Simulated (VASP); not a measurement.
# GaC18 in VASP: notebook, part 2 of 2

VASP 6.6.1. The steps go on from the part before.

## Step 3: Single point, LDA, collinear spin, zero start

INCAR

```
SYSTEM = GaC18
PREC     = Accurate       ! precision mode
ENCUT    = 520            ! plane-wave cutoff, eV
EDIFF    = 1E-6           ! SCF threshold, eV
ISMEAR   = 0              ! smearing method
SIGMA    = 0.02           ! smearing width, eV
LREAL    = Auto         
LASPH    = .TRUE.         ! aspherical terms in the spheres
NELM     = 150            ! most SCF steps
ALGO     = Normal         ! electronic algorithm
ISIF     = 2              ! what is computed and relaxed
LWAVE    = .FALSE.        ! write WAVECAR
LCHARG   = .TRUE.         ! write CHGCAR
ISPIN    = 2              ! spin polarisation
MAGMOM   = 0 0 0 0 0 0 0 0 0 0 0 0 0 0 0 0 0 0 0 ! initial moments
LORBIT   = 11             ! projections on sites
GGA      = CA             ! functional
LELF     = .TRUE.         ! ELF
LVHAR    = .TRUE.       
NBANDS   = 62             ! bands
```

KPOINTS

```
Automatic mesh
0
G
  2 2 1
  0 0 0
```

POSCAR

```
GaC18
1.0
    7.3980000000      0.0000000000      0.0000000000
   -3.6990000000      6.4068560000      0.0000000000
    0.0000000000      0.0000000000     12.0000000000
C Ga
18 1
Direct
   -0.0063171164     -0.0050689449      0.0801974167
    0.2165894699      0.1071719108      0.0825921667
   -0.0063672432      0.3302065787      0.0820315000
    0.2159020964      0.4405065449      0.0831452500
   -0.0068083108      0.6619454222      0.0833145833
    0.2153640511      0.7732504055      0.0831123333
    0.3266680974     -0.0045783767      0.0833145833
    0.5482690176      0.1068859672      0.0830632500
    0.3269765234      0.3292625900      0.0829910000
    0.5487439440      0.4398698831      0.0831993333
    0.3263050033      0.6623072221      0.0835306667
    0.5481053461      0.7727108273      0.0831447500
    0.6584075681     -0.0050180619      0.0820313333
    0.8815134764      0.1070988641      0.0784747500
    0.6596392625      0.3289749294      0.0827625833
    0.8817288662      0.4403449992      0.0830637500
    0.6593523932      0.6616374709      0.0829910833
    0.8814425379      0.7720248434      0.0825923333
    0.9236179307      1.0650328336      0.2619467500
```

Potentials or basis: VASP PAW LDA potentials, release 64 (C, Ga_d).

On the command line:

```
> cat potpaw_LDA.64/C/POTCAR potpaw_LDA.64/Ga_d/POTCAR > POTCAR
> mpirun -np 1 vasp_std > vasp.out
```

OUTCAR:

```text
SYSTEM = GaC18
   PREC = Accurate
   ENCUT = 520
   EDIFF = 1E-6
   ISMEAR = 0
   LREAL = Auto
   LASPH = .TRUE.
   NELM = 150
   ISIF = 2
   ISPIN = 2
   LORBIT = 11
   GGA = CA

 ion  position               nearest neighbor table
   1  0.994  0.995  0.080-  18 1.43   2 1.43  14 1.44  19 2.36
   2  0.217  0.107  0.083-   7 1.42   9 1.42   1 1.43
   3  0.994  0.330  0.082-  16 1.42   4 1.42  14 1.43
   4  0.216  0.441  0.083-  11 1.42   3 1.42   9 1.42
   5  0.993  0.662  0.083-  16 1.42  18 1.42   6 1.42
   6  0.215  0.773  0.083-  11 1.42   7 1.42   5 1.42
   7  0.327  0.995  0.083-   8 1.42   2 1.42   6 1.42
   8  0.548  0.107  0.083-   7 1.42  13 1.42  15 1.42
   9  0.327  0.329  0.083-  10 1.42   2 1.42   4 1.42
  10  0.549  0.440  0.083-   9 1.42  17 1.42  15 1.42
  11  0.326  0.662  0.084-  12 1.42   4 1.42   6 1.42
  12  0.548  0.773  0.083-  11 1.42  13 1.42  17 1.42
  13  0.658  0.995  0.082-   8 1.42  12 1.42  14 1.43
  14  0.882  0.107  0.078-  13 1.43   3 1.43   1 1.44  19 2.27
  15  0.660  0.329  0.083-  10 1.42   8 1.42  16 1.42
  16  0.882  0.440  0.083-   5 1.42   3 1.42  15 1.42
  17  0.659  0.662  0.083-  10 1.42  18 1.42  12 1.42
  18  0.881  0.772  0.083-   5 1.42  17 1.42   1 1.43
  19  0.924  0.065  0.262-  14 2.27   1 2.36

  LATTYP: Found a hexagonal cell.
 ALAT       =     7.3980000000
 C/A-ratio  =     1.6220600162
[... 692 lines left out ...]
  energy-cutoff  :      520.00
  volume of cell :      568.78
      direct lattice vectors                 reciprocal lattice vectors
     7.398000000  0.000000000  0.000000000     0.135171668  0.078041398  0.000000000
    -3.699000000  6.406856000  0.000000000     0.000000000  0.156082796  0.000000000
     0.000000000  0.000000000 12.000000000     0.000000000  0.000000000  0.083333333

 POSITION                                       TOTAL-FORCE (eV/Angst)
 -----------------------------------------------------------------------------------
      3.67102      6.37438      0.96237        -0.027418      0.016028     -0.004542
      1.20590      0.68663      0.99111         0.029625      0.024465      0.002274
      6.12946      2.11559      0.98438         0.004043      0.037740     -0.000316
     -0.03219      2.82226      0.99774        -0.001287     -0.022398     -0.001197
      4.89910      4.24099      0.99977         0.017436     -0.000587      0.000495
     -1.26699      4.95410      0.99735        -0.011493     -0.005174      0.000456
[... 11 lines left out ...]
      3.66519      4.94625      0.99111        -0.017122     -0.033450      0.001506
      6.59237      0.41666      3.14336         0.013750     -0.008181      0.022184
 -----------------------------------------------------------------------------------
    total drift:                               -0.016127      0.003485      0.013766

  FREE ENERGIE OF THE ION-ELECTRON SYSTEM (eV)
  ---------------------------------------------------
  free  energy   TOTEN  =      -183.2414841029 eV

  energy  without entropy=     -183.2414841029  energy(sigma->0) =     -183.24148410

 total charge

# of ion       s       p       d       tot
------------------------------------------
    1        0.851   1.795   0.000   2.646
    2        0.851   1.796   0.000   2.647
    3        0.851   1.794   0.000   2.645
    4        0.851   1.797   0.000   2.649
    5        0.852   1.802   0.000   2.653
    6        0.852   1.794   0.000   2.646
[... 11 lines left out ...]
   18        0.851   1.796   0.000   2.647
   19        1.222   0.271   9.952  11.446
--------------------------------------------------
tot         16.549  32.638   9.952  59.139

 magnetization (x)

# of ion       s       p       d       tot
------------------------------------------
    1       -0.000  -0.000   0.000  -0.000
    2       -0.000  -0.000   0.000  -0.000
    3       -0.000  -0.000   0.000  -0.000
    4       -0.000  -0.000   0.000  -0.000
    5       -0.000  -0.000   0.000  -0.000
    6       -0.000  -0.000   0.000  -0.000
[... 11 lines left out ...]
   18        0.000   0.000   0.000   0.000
   19        0.000   0.000  -0.000   0.000
--------------------------------------------------
tot          0.000  -0.000  -0.000   0.000
```

OSZICAR:

```text
N       E                     dE             d eps       ncg     rms          rms(c)
DAV:   1     0.705546417710E+03    0.70555E+03   -0.34485E+04  1000   0.115E+03
DAV:   2    -0.786531864697E+02   -0.78420E+03   -0.73909E+03  1366   0.289E+02
[... 16 lines left out ...]
DAV:  19    -0.183241405706E+03   -0.51676E-04   -0.52728E-06   960   0.646E-03    0.197E-03
DAV:  20    -0.183241448941E+03   -0.43236E-04   -0.51054E-06   912   0.421E-03    0.142E-03
DAV:  21    -0.183241469173E+03   -0.20232E-04   -0.28764E-06   848   0.402E-03    0.912E-04
DAV:  22    -0.183241477450E+03   -0.82768E-05   -0.49852E-07   880   0.187E-03    0.565E-04
DAV:  23    -0.183241483647E+03   -0.61973E-05   -0.62945E-07   826   0.158E-03    0.358E-04
DAV:  24    -0.183241484103E+03   -0.45567E-06   -0.39112E-08   792   0.740E-04
   1 F= -.18324148E+03 E0= -.18324148E+03  d E =-.201009E-30  mag=     0.0000
```

It took 9 min on 1 thread of Intel Xeon 6975P-C (Granite Rapids), shared host; peak memory 0.57 GiB.

What came out:

* Free energy: -183.2415 eV
* Largest force: 0.038 eV/Å
* Net moment: 0.00 μB per cell
* Valence electrons inside the program's atomic spheres: C 2.65; Ga 11.45

Forces on the atoms (eV/Å):
```
C   -0.027  0.016 -0.005
C    0.030  0.024  0.002
C    0.004  0.038  0.000
C   -0.001 -0.022 -0.001
C    0.017 -0.001  0.000
C   -0.011 -0.005  0.000
C    0.003 -0.018  0.000
C    0.004  0.020 -0.001
C   -0.015 -0.004 -0.002
C    0.005  0.002  0.002
C   -0.014  0.001  0.001
C    0.023  0.001 -0.002
C   -0.023 -0.017  0.003
C    0.015 -0.006 -0.021
C    0.018 -0.002 -0.004
C   -0.013 -0.008  0.002
C   -0.011  0.022  0.001
C   -0.017 -0.033  0.002
Ga   0.014 -0.008  0.022
```

Caveat: the k points lie up to 0.49 Å⁻¹ apart; there is no dipole correction, which matters where the two faces differ; no moment was typed at the start, so none could form.
